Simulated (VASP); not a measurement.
# SnGe (an interface model) in VASP: single point with PBEsol

Aim: the single point of SnGe (an interface model) with PBEsol.

All numbers are computed with VASP 6.6.1; they aren't measurements. Logs are shortened: lines on timing, memory, paths and dates and some standing lists are left out, and cuts for length are marked.

## Step 1: The cell of the first run

The cell holds layers of an interface, 18 atoms: a = 4.624 Å, b = 4.624 Å, c = 30.962 Å, α = 90.00°, β = 90.00°, γ = 120.00°.

## Step 2: Single point, PBEsol

Input file INCAR:

```
  PREC = Accurate
  ENCUT = 410
  EDIFF = 1E-6
  ISMEAR = -1
  SIGMA = 0.05
  LREAL = False
  LASPH = True
  NELM = 120
  ALGO = Normal
  ISIF = 2
  LWAVE = False
  LCHARG = False
  GGA = PS
  NBANDS = 141
  GGA_COMPAT = False
```

Input file KPOINTS:

```
Automatic mesh
0
Gamma
  6 6 1
```

Input file POSCAR:

```
SnGe
1.0
    3.2697510000     -3.2697510000      0.0000000000
    0.0000000000      3.2697510000     -3.2697510000
   17.8761393578     17.8761393578     17.8761393578
Ge Sn
9 9
Direct
    0.0000000000      0.0000000000      0.9870120000
    0.0000000000      0.0000000000      0.2884910000
    0.0000000000      0.0000000000      0.0671840000
    0.0000000000      0.0000000000      0.3685350000
    0.3333330000      0.6666670000      0.0876570000
    0.3333330000      0.6666670000      0.3885460000
    0.3333330000      0.6666670000      0.1678670000
    0.6666670000      0.3333330000      0.1879800000
    0.6666670000      0.3333330000      0.2682320000
    0.0000000000      0.0000000000      0.6273370000
    0.0000000000      0.0000000000      0.7188120000
    0.3333330000      0.6666670000      0.7493890000
    0.3333330000      0.6666670000      0.4746490000
    0.3333330000      0.6666670000      0.8408390000
    0.6666670000      0.3333330000      0.5053280000
    0.6666670000      0.3333330000      0.8714720000
    0.6666670000      0.3333330000      0.5967030000
    0.6666670000      0.3333330000      0.9633390000
```

Potentials or basis: VASP PAW PBE potentials, release 64 (Ge_d, Sn_d).

Started as:

```
cat potpaw_PBE.64/Ge_d/POTCAR potpaw_PBE.64/Sn_d/POTCAR > POTCAR
mpirun -np 1 vasp_std > vasp.out
```

OUTCAR:

```text
PREC = Accurate
   ENCUT = 410
   EDIFF = 1E-6
   ISMEAR = -1
   LREAL = False
   LASPH = True
   NELM = 120
   ISIF = 2
   GGA = PS

 ion  position               nearest neighbor table
   1  0.000  0.000  0.987-   3 2.48  18 2.77  18 2.77  18 2.77
   2  0.000  0.000  0.288-   4 2.48   9 2.74   9 2.74   9 2.74
   3  0.000  0.000  0.067-   1 2.48   5 2.74   5 2.74   5 2.74
   4  0.000  0.000  0.369-   2 2.48   6 2.74   6 2.74   6 2.74
   5  0.333  0.667  0.088-   7 2.48   3 2.74   3 2.74   3 2.74
   6  0.333  0.667  0.389-  13 2.67   4 2.74   4 2.74   4 2.74
[... 10 lines left out ...]
  17  0.667  0.333  0.597-  15 2.83  10 2.83  10 2.83  10 2.83
  18  0.667  0.333  0.963-   1 2.77   1 2.77   1 2.77  16 2.84

  LATTYP: Found a hexagonal cell.
 ALAT       =     4.6241262098
 C/A-ratio  =     6.6958340249

  Lattice vectors:

 A1 = (   3.2697510000,  -3.2697510000,   0.0000000000)
 A2 = (   0.0000000000,   3.2697510000,  -3.2697510000)
 A3 = (  17.8761393578,  17.8761393578,  17.8761393578)

Analysis of symmetry for initial positions (statically):
=====================================================================
 Subroutine PRICEL returns:
 Original cell was already a primitive cell.

 Routine SETGRP: Setting up the symmetry group for a
 hexagonal supercell.

 Subroutine GETGRP returns: Found  6 space group operations
 (whereof  6 operations were pure point group operations)
 out of a pool of 24 trial point group operations.

The static configuration has the point symmetry C_3v.

Analysis of symmetry for dynamics (positions and initial velocities):
=====================================================================
 Subroutine PRICEL returns:
 Original cell was already a primitive cell.

 Routine SETGRP: Setting up the symmetry group for a
 hexagonal supercell.

 Subroutine GETGRP returns: Found  6 space group operations
 (whereof  6 operations were pure point group operations)
 out of a pool of 24 trial point group operations.

The dynamic configuration has the point symmetry C_3v.

 Subroutine INISYM returns: Found  6 space group operations
 (whereof  6 operations are pure point group operations),
 and found     1 'primitive' translations

----------------------------------------------------------------------------------------

                                     Primitive cell

  volume of cell :     573.3560

  direct lattice vectors                    reciprocal lattice vectors
     3.269751000 -3.269751000  0.000000000     0.203889124 -0.101944562 -0.101944562
     0.000000000  3.269751000 -3.269751000     0.101944562  0.101944562 -0.203889124
    17.876139358 17.876139358 17.876139358     0.018646830  0.018646830  0.018646830

  length of vectors
     4.624126210  4.624126210 30.962381611     0.249712159  0.249712159  0.032297257

  position of ions in fractional coordinates (direct lattice)
     0.000000000  0.000000000  0.987012000
     0.000000000  0.000000000  0.288491000
     0.000000000  0.000000000  0.067184000
     0.000000000  0.000000000  0.368535000
     0.333333000  0.666667000  0.087657000
     0.333333000  0.666667000  0.388546000
[... 10 lines left out ...]
     0.666667000  0.333333000  0.596703000
     0.666667000  0.333333000  0.963339000

  ion indices of the primitive-cell ions
   primitive index   ion index
                 1           1
                 2           2
                 3           3
                 4           4
                 5           5
                 6           6
[... 10 lines left out ...]
                17          17
                18          18

----------------------------------------------------------------------------------------

 KPOINTS: Automatic mesh

Automatic generation of k-mesh.
 Grid dimensions read from file:
 generate k-points for:    6    6    1

 Generating k-lattice:

  Cartesian coordinates                     Fractional coordinates (reciprocal lattice)
     0.033981521 -0.016990760 -0.016990760     0.166666667  0.000000000  0.000000000
     0.016990760  0.016990760 -0.033981521     0.000000000  0.166666667  0.000000000
     0.018646830  0.018646830  0.018646830     0.000000000  0.000000000  1.000000000

  Length of vectors
     0.041618693  0.041618693  0.032297257

  Shift w.r.t. Gamma in fractional coordinates (k-lattice)
     0.000000000  0.000000000  0.000000000

 Subroutine IBZKPT returns following result:
 ===========================================

 Found      7 irreducible k-points:

 Following reciprocal coordinates:
            Coordinates               Weight
  0.000000  0.000000  0.000000      1.000000
  0.166667  0.000000  0.000000      6.000000
  0.333333  0.000000  0.000000      6.000000
  0.500000  0.000000  0.000000      3.000000
  0.166667  0.166667  0.000000      6.000000
  0.333333  0.166667  0.000000     12.000000
  0.333333  0.333333  0.000000      2.000000
   k-points           NKPTS =      7   k-points in BZ     NKDIM =      7   number of bands    NBANDS=    141
   number of dos      NEDOS =    301   number of ions     NIONS =     18
   total plane-waves  NPLWV = 215040
   dimension x,y,z NGX =    32 NGY =   32 NGZ =  210
   dimension x,y,z NGXF=    64 NGYF=   64 NGZF=  420
   ions per type =               9   9
   NGX,Y,Z   is equivalent  to a cutoff of  11.50, 11.50, 11.28 a.u.
   NGXF,Y,Z  is equivalent  to a cutoff of  23.01, 23.01, 22.55 a.u.
 SYSTEM =  unknown system
   PREC   = accura    normal or accurate (medium, high low for compatibility)
   ISTART =      0    job   : 0-new  1-cont  2-samecut
   ICHARG =      2    charge: 1-file 2-atom 10-const
   ISPIN  =      1    spin polarized calculation?
   LNONCOLLINEAR =      F non collinear calculations
   LSORBIT =      F    spin-orbit coupling
   LASPH  =      T    aspherical Exc in radial PAW
   ENCUT  =  410.0 eV  30.13 Ry    5.49 a.u.   7.63  7.63 51.12*2*pi/ulx,y,z
   NELM   =    120;   NELMIN=  2; NELMDL= -5     # of ELM steps
   EDIFF  = 0.1E-05   stopping-criterion for ELM
   LREAL  =      F    real-space projection
   EDIFFG = 0.1E-04   stopping-criterion for IOM
   NSW    =      0    number of steps for IOM
   IBRION =     -1    ionic relax: 0-MD 1-quasi-New 2-CG
   NFREE  =      0    steps in history (QN), initial steepest desc. (CG)
   ISIF   =      2    stress and relaxation
   ISYM   =      2    0-nonsym 1-usesym 2-fastsym
   POTIM  = 0.5000    time-step for ionic-motion
   TEBEG  =    0.0;   TEEND  =   0.0 temperature during run
   PSTRESS=    0.0 pullay stress
   NELECT =     252.0000    total number of electrons
   NUPDOWN=      -1.0000    fix difference up-down
   EMIN   =  10.00;   EMAX   =-10.00  energy-range for DOS
   EFERMI =   0.00;   METHOD = LEGACY
   ISMEAR =    -1;   SIGMA  =   0.05  broadening in eV -4-tet -1-fermi 0-gaus
   EFERMI_NEDOS =   21; number of points for ismear=-14 and -15
   IALGO  =     38    algorithm
   IMIX   =      4    mixing-type and parameters
     AMIX     =   0.40;   BMIX     =  1.00
     AMIX_MAG =   1.60;   BMIX_MAG =  1.00
  volume/ion in A,a.u.               =      31.85       214.96
  Fermi-wavevector in a.u.,A,eV,Ry     =   1.244706  2.352154 21.079422  1.549294
  Thomas-Fermi vector in A             =   2.378961
   LORBIT       =      0    0 simple, 1 ext, 2 COOP (PROOUT), +10 PAW based schemes
   GGA     = PS    functional components
   LHFCALC =     F    Hartree Fock is set to
   AEXX    =    0.0000 exact exchange contribution
   IVDW    =     0    specifies the selected vdW correction
   LEPSILON=     F    determine dielectric tensor
   LRPA    =     F    only Hartree local field effects (RPA)
 non-spin polarized calculation
  energy-cutoff  :      410.00
  volume of cell :      573.36
 maximum number of plane-waves:     10849
 NGX is ok and might be reduce to    32
   NGX = 15   NGY = 15   NGZ =103

 number of electron     251.9999989 magnetization

 Free energy of the ion-electron system (eV)
  ---------------------------------------------------
  ext. energy  EPLUGINS =         0.00000000
  ---------------------------------------------------
  free energy    TOTEN  =       -79.41707219 eV

  energy without entropy =      -79.39178706  energy(sigma->0) =      -79.40442962

 E-fermi :   3.9402     XC(G=0):  -9.0112

 val. band max:        3.8933750067   @ k =   0.0000   0.0000   0.0000
 cond. band min:       4.0342686035   @ k =   0.1667   0.0000   0.0000
 fundamental gap:      0.1408935968
 Fermi energy:         3.9402430126

 k-point     1 :       0.0000    0.0000    0.0000
  band No.  band energies     occupation
      1     -20.4896      2.00000
      2     -20.4769      2.00000
      3     -20.4769      2.00000
      4     -20.4589      2.00000
      5     -20.4496      2.00000
      6     -20.4496      2.00000
[... 130 lines left out ...]
    137       6.1993      0.00000
    138       6.5080      0.00000

 k-point     2 :       0.1667    0.0000    0.0000
  band No.  band energies     occupation
      1     -20.4932      2.00000
      2     -20.4837      2.00000
      3     -20.4794      2.00000
      4     -20.4596      2.00000
      5     -20.4445      2.00000
      6     -20.4442      2.00000
[... 130 lines left out ...]
    137       6.1186      0.00000
    138       6.6351      0.00000

 k-point     3 :       0.3333    0.0000    0.0000
  band No.  band energies     occupation
      1     -20.4994      2.00000
      2     -20.4928      2.00000
      3     -20.4817      2.00000
      4     -20.4610      2.00000
      5     -20.4474      2.00000
      6     -20.4417      2.00000
[... 130 lines left out ...]
    137       6.1650      0.00000
    138       6.6998      0.00000

 k-point     4 :       0.5000    0.0000    0.0000
  band No.  band energies     occupation
      1     -20.5020      2.00000
      2     -20.4963      2.00000
      3     -20.4824      2.00000
      4     -20.4619      2.00000
      5     -20.4503      2.00000
      6     -20.4430      2.00000
[... 130 lines left out ...]
    137       6.1778      0.00000
    138       6.3567      0.00000

 k-point     5 :       0.1667    0.1667    0.0000
  band No.  band energies     occupation
      1     -20.4974      2.00000
      2     -20.4940      2.00000
      3     -20.4785      2.00000
      4     -20.4606      2.00000
      5     -20.4451      2.00000
      6     -20.4420      2.00000
[... 130 lines left out ...]
    137       6.4758      0.00000
    138       6.5360      0.00000

 k-point     6 :       0.3333    0.1667    0.0000
  band No.  band energies     occupation
      1     -20.5042      2.00000
      2     -20.4988      2.00000
      3     -20.4769      2.00000
      4     -20.4616      2.00000
      5     -20.4494      2.00000
      6     -20.4416      2.00000
[... 130 lines left out ...]
    137       6.5160      0.00000
    138       6.9708      0.00000

 k-point     7 :       0.3333    0.3333    0.0000
  band No.  band energies     occupation
      1     -20.5091      2.00000
      2     -20.4997      2.00000
      3     -20.4734      2.00000
      4     -20.4615      2.00000
      5     -20.4493      2.00000
      6     -20.4480      2.00000
[... 130 lines left out ...]
    137       7.3814      0.00000
    138       7.4012      0.00000
 [bands above 138 left out]

------------------------ aborting loop because EDIFF is reached ----------------------------------------

  FORCE on cell =-STRESS in cart. coord.  units (eV):
  Direction    XX          YY          ZZ          XY          YZ          ZX
  --------------------------------------------------------------------------------------
  -------------------------------------------------------------------------------------
  Total      -14.1945274    -14.1945274    -14.1945274      6.4169644      6.4169644      6.4169644
  in kB      -39.6649736    -39.6649736    -39.6649736     17.9314688     17.9314688     17.9314688
  external PRESSURE =     -39.6649736 kB  Pullay stress =       0.0000000 kB

 VOLUME and BASIS-vectors are now :
 -----------------------------------------------------------------------------
  energy-cutoff  :      410.00
  volume of cell :      573.36
      direct lattice vectors                 reciprocal lattice vectors
     3.269751000 -3.269751000  0.000000000     0.203889124 -0.101944562 -0.101944562
     0.000000000  3.269751000 -3.269751000     0.101944562  0.101944562 -0.203889124
    17.876139358 17.876139358 17.876139358     0.018646830  0.018646830  0.018646830

 POSITION                                       TOTAL-FORCE (eV/Angst)
 -----------------------------------------------------------------------------------
     17.64396     17.64396     17.64396         0.007097      0.007097      0.007097
      5.15711      5.15711      5.15711        -0.010297     -0.010297     -0.010297
      1.20099      1.20099      1.20099         0.013957      0.013957      0.013957
      6.58798      6.58798      6.58798         0.003264      0.003264      0.003264
      2.65688      2.65689     -0.61287         0.003178      0.003178      0.003178
      8.03562      8.03562      4.76587        -0.008916     -0.008916     -0.008916
[... 10 lines left out ...]
     12.84658      9.57683      9.57683        -0.009760     -0.009760     -0.009760
     19.40062     16.13086     16.13087        -0.008331     -0.008331     -0.008331
 -----------------------------------------------------------------------------------
    total drift:                                0.001400      0.001116      0.001400

  FREE ENERGIE OF THE ION-ELECTRON SYSTEM (eV)
  ---------------------------------------------------
  free  energy   TOTEN  =       -79.4170721851 eV

  energy  without entropy=      -79.3917870574  energy(sigma->0) =      -79.40442962
```

Run time: 34 min. Hardware: 1 thread of Intel Xeon 8259CL, shared host; peak memory 0.65 GiB.

What came out:

- Free energy: -79.4171 eV
- Pressure: -4.0 GPa
- Largest force: 0.024 eV/Å
- Band gap on the k mesh: zero (filled and empty bands touch)

Forces on the atoms (eV/Å):
```
Ge   0.007  0.007  0.007
Ge  -0.010 -0.010 -0.010
Ge   0.014  0.014  0.014
Ge   0.003  0.003  0.003
Ge   0.003  0.003  0.003
Ge  -0.009 -0.009 -0.009
Ge   0.004  0.004  0.004
Ge  -0.006 -0.006 -0.006
Ge   0.007  0.007  0.007
Sn   0.011  0.011  0.011
Sn  -0.009 -0.009 -0.009
Sn   0.006  0.006  0.006
Sn  -0.009 -0.009 -0.009
Sn  -0.001 -0.001 -0.001
Sn   0.007  0.007  0.007
Sn  -0.001 -0.001 -0.001
Sn  -0.010 -0.010 -0.010
Sn  -0.008 -0.008 -0.008
```

Stress tensor (GPa, compression positive):
```
-3.97  1.79  1.79
 1.79 -3.97  1.79
 1.79  1.79 -3.97
```

Caveat: the PAW data sets were made with another functional, which shifts forces and pressure a little; spin-orbit coupling is left out, which moves the levels of the heavy elements.

The gap in the log of VASP goes by the Fermi energy; the results here count the filled bands.